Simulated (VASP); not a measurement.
# AgCl in VASP: further runs, part 3 of 4

VASP 6.6.1. The steps go on from the part before.

## 5. Electric field gradients, LDA (equal xy, yz and zx shear strains of -2 %)

The input, INCAR:

```
ALGO = Normal ; EDIFF = 1E-8
ENCUT = 400 ; GGA = CA
GGA_COMPAT = F ; ISIF = 2
ISMEAR = -1 ; LASPH = T
LCHARG = F ; LEFG = T
LREAL = F ; LWAVE = F
NBANDS = 16 ; NELM = 120
PREC = Accurate ; SIGMA = 0.02
```

The input, KPOINTS:

```
k-points
0
Gamma
  8 8 8
```

The input, POSCAR:

```
AgCl
1.0
   -0.0554630000      2.7454185000      2.7454185000
    2.7454185000     -0.0554630000      2.7454185000
    2.7454185000      2.7454185000     -0.0554630000
Ag Cl
1 1
Direct
    0.5000000000      0.5000000000      0.5000000000
    0.0000000000      0.0000000000      0.0000000000
```

Potentials or basis: VASP PAW LDA potentials, release 64 (Ag, Cl).

Launch:

```sh
$ cat potpaw_LDA.64/Ag/POTCAR potpaw_LDA.64/Cl/POTCAR > POTCAR
$ mpirun -np 1 vasp_std > vasp.out
```

OUTCAR:

```text
EDIFF = 1E-8
   ENCUT = 400
   GGA = CA
   ISIF = 2
   ISMEAR = -1
   LASPH = T
   LREAL = F
   NELM = 120
   PREC = Accurate

 ion  position               nearest neighbor table
   1  0.500  0.500  0.500-   2 2.77   2 2.77   2 2.77   2 2.77   2 2.77   2 2.77
   2  0.000  0.000  0.000-   1 2.77   1 2.77   1 2.77   1 2.77   1 2.77   1 2.77

  LATTYP: Found a trigonal (rhomboedric) cell.
 ALAT       =     3.8830042010
 COS(alpha) =     0.4797000918

  Lattice vectors:

 A1 = (  -0.0554630000,   2.7454185000,   2.7454185000)
 A2 = (   2.7454185000,  -0.0554630000,   2.7454185000)
 A3 = (   2.7454185000,   2.7454185000,  -0.0554630000)

Analysis of symmetry for initial positions (statically):
=====================================================================
 Subroutine PRICEL returns:
 Original cell was already a primitive cell.

 Routine SETGRP: Setting up the symmetry group for a
 trigonal (rhombohedral) supercell.

 Subroutine GETGRP returns: Found 12 space group operations
 (whereof 12 operations were pure point group operations)
 out of a pool of 12 trial point group operations.

The static configuration has the point symmetry D_3d.

Analysis of symmetry for dynamics (positions and initial velocities):
=====================================================================
 Subroutine PRICEL returns:
 Original cell was already a primitive cell.

 Routine SETGRP: Setting up the symmetry group for a
 trigonal (rhombohedral) supercell.

 Subroutine GETGRP returns: Found 12 space group operations
 (whereof 12 operations were pure point group operations)
 out of a pool of 12 trial point group operations.

The dynamic configuration has the point symmetry D_3d.

 Subroutine INISYM returns: Found 12 space group operations
 (whereof 12 operations are pure point group operations),
 and found     1 'primitive' translations

----------------------------------------------------------------------------------------

                                     Primitive cell

  volume of cell :      42.6402

  direct lattice vectors                    reciprocal lattice vectors
    -0.055463000  2.745418500  2.745418500    -0.176693644  0.180336812  0.180336812
     2.745418500 -0.055463000  2.745418500     0.180336812 -0.176693644  0.180336812
     2.745418500  2.745418500 -0.055463000     0.180336812  0.180336812 -0.176693644

  length of vectors
     3.883004201  3.883004201  3.883004201     0.310263397  0.310263397  0.310263397

  position of ions in fractional coordinates (direct lattice)
     0.500000000  0.500000000  0.500000000
     0.000000000  0.000000000  0.000000000

  ion indices of the primitive-cell ions
   primitive index   ion index
                 1           1
                 2           2

----------------------------------------------------------------------------------------

 KPOINTS: k-points

Automatic generation of k-mesh.
 Grid dimensions read from file:
[... 73 lines left out ...]
   POTIM  = 0.5000    time-step for ionic-motion
   TEBEG  =    0.0;   TEEND  =   0.0 temperature during run
   PSTRESS=    0.0 pullay stress
   NELECT =      18.0000    total number of electrons
   NUPDOWN=      -1.0000    fix difference up-down
   EMIN   =  10.00;   EMAX   =-10.00  energy-range for DOS
   EFERMI =   0.00;   METHOD = LEGACY
   ISMEAR =    -1;   SIGMA  =   0.02  broadening in eV -4-tet -1-fermi 0-gaus
   EFERMI_NEDOS =   21; number of points for ismear=-14 and -15
   IALGO  =     38    algorithm
   IMIX   =      4    mixing-type and parameters
     AMIX     =   0.40;   BMIX     =  1.00
     AMIX_MAG =   1.60;   BMIX_MAG =  1.00
  volume/ion in A,a.u.               =      21.32       143.88
  Fermi-wavevector in a.u.,A,eV,Ry     =   1.228078  2.320731 20.519982  1.508176
  Thomas-Fermi vector in A             =   2.363017
   LORBIT       =      0    0 simple, 1 ext, 2 COOP (PROOUT), +10 PAW based schemes
   GGA     = CA    functional components
   LHFCALC =     F    Hartree Fock is set to
   AEXX    =    0.0000 exact exchange contribution
   IVDW    =     0    specifies the selected vdW correction
   LEPSILON=     F    determine dielectric tensor
   LRPA    =     F    only Hartree local field effects (RPA)
 non-spin polarized calculation
  energy-cutoff  :      400.00
  volume of cell :       42.64
 maximum number of plane-waves:       784
 NGX is ok and might be reduce to    28

 number of electron      17.9999997 magnetization

 Free energy of the ion-electron system (eV)
  ---------------------------------------------------
  ext. energy  EPLUGINS =         0.00000000
  ---------------------------------------------------
  free energy    TOTEN  =        -6.71088918 eV

  energy without entropy =       -6.71088918  energy(sigma->0) =       -6.71088918

 E-fermi :   3.9288     XC(G=0): -10.4421

 val. band max:        3.6016990259   @ k =   0.5000   0.5000   0.5000
 cond. band min:       4.2192623324   @ k =   0.0000   0.0000   0.0000
 fundamental gap:      0.6175633065
 Fermi energy:         3.9288418178

 k-point     1 :       0.0000    0.0000    0.0000
  band No.  band energies     occupation
      1     -11.4658      2.00000
      2       1.0376      2.00000
      3       1.0376      2.00000
      4       1.0905      2.00000
      5       1.1021      2.00000
      6       1.1021      2.00000
[... 433 lines left out ...]
      3      -0.4500      2.00000
      4      -0.0042      2.00000
      5       1.2413      2.00000
      6       1.3548      2.00000
[... 8 lines left out ...]
     15      17.1881      0.00000
     16      17.4158      0.00000

 [... further k-points ...]

------------------------ aborting loop because EDIFF is reached ----------------------------------------

  FORCE on cell =-STRESS in cart. coord.  units (eV):
  Direction    XX          YY          ZZ          XY          YZ          ZX
  --------------------------------------------------------------------------------------
  -------------------------------------------------------------------------------------
  Total       -1.5377497     -1.5377497     -1.5377497      0.0436473      0.0436473      0.0436473
  in kB      -57.7799712    -57.7799712    -57.7799712      1.6400181      1.6400181      1.6400181
  external PRESSURE =     -57.7799712 kB  Pullay stress =       0.0000000 kB

 VOLUME and BASIS-vectors are now :
 -----------------------------------------------------------------------------
  energy-cutoff  :      400.00
  volume of cell :       42.64
      direct lattice vectors                 reciprocal lattice vectors
    -0.055463000  2.745418500  2.745418500    -0.176693644  0.180336812  0.180336812
     2.745418500 -0.055463000  2.745418500     0.180336812 -0.176693644  0.180336812
     2.745418500  2.745418500 -0.055463000     0.180336812  0.180336812 -0.176693644

 POSITION                                       TOTAL-FORCE (eV/Angst)
 -----------------------------------------------------------------------------------
      2.71769      2.71769      2.71769         0.000000      0.000000      0.000000
      0.00000      0.00000      0.00000        -0.000000     -0.000000     -0.000000
 -----------------------------------------------------------------------------------
    total drift:                                0.000000      0.000000      0.000000

  FREE ENERGIE OF THE ION-ELECTRON SYSTEM (eV)
  ---------------------------------------------------
  free  energy   TOTEN  =        -6.7108891769 eV

  energy  without entropy=       -6.7108891756  energy(sigma->0) =       -6.71088918

 Electric field gradients (V/A^2)
---------------------------------------------------------------------
 ion       V_xx      V_yy      V_zz      V_xy      V_xz      V_yz
---------------------------------------------------------------------
   1      -0.000     0.000    -0.000     2.229     2.229     2.229
   2       0.000    -0.000     0.000    -4.530    -4.530    -4.530
---------------------------------------------------------------------

 Electric field gradients after diagonalization (V/A^2)
 (convention: |V_zz| > |V_xx| > |V_yy|)
----------------------------------------------------------------------
 ion       V_xx      V_yy      V_zz     asymmetry (V_yy - V_xx)/ V_zz
----------------------------------------------------------------------
   1      -2.229    -2.229     4.458       0.000
   2       4.530     4.530    -9.060       0.000
----------------------------------------------------------------------

           NMR quadrupolar parameters

 Cq : quadrupolar parameter    Cq=e*Q*V_zz/h
 eta: asymmetry parameters     (V_yy - V_xx)/ V_zz
 Q  : nuclear electric quadrupole moment in mb (millibarn)
----------------------------------------------------------------------
 ion       Cq(MHz)       eta       Q (mb)
----------------------------------------------------------------------
   1       0.011       0.000       1.000
   2      -0.022       0.000       1.000
----------------------------------------------------------------------
```

stdout:

```text
POSCAR found type information on POSCAR AgCl
 POSCAR found :  2 types and       2 ions
 scaLAPACK will be used
 LDA part: xc-table for (Slater(with rela. corr.)+CA(PZ))
 , standard interpolation
 POSCAR, INCAR and KPOINTS ok, starting setup
 FFT: planning ... GRIDC
 FFT: planning ... GRID_SOFT
 FFT: planning ... GRID
 WAVECAR not read
 entering main loop
ion   1

ion   2
```

It took 25 s on 1 thread of Intel Xeon Platinum 8259CL at 2.50GHz (Skylake/Cascade Lake), shared host; peak memory 0.15 GiB.

Results:

| Property | Result |
| --- | --- |
| Free energy | -6.7109 eV |
| Pressure | -5.8 GPa |
| Band gap on the k mesh | 0.62 eV (least direct gap 2.85 eV) |
| Largest electric field gradient by atom | Ag +4.5; Cl -9.1 V/Å² |

Electric field gradients, principal values (V/Å²):
| atom | least | middle | greatest (by size) |
| --- | --- | --- | --- |
| 1 Ag | -2.229 | -2.229 | 4.458 |
| 2 Cl | 4.530 | 4.530 | -9.060 |

Caveat: the cell differs from its parent crystal (equal xy, yz and zx shear strains of -2 %); the cell stands under tension; semilocal functionals underestimate gaps, and a narrow one can read as zero; without QUAD_EFG the Cq values of the log hold for a quadrupole moment of 1 mb, not for the nuclei.

[end of part 3 of 4]
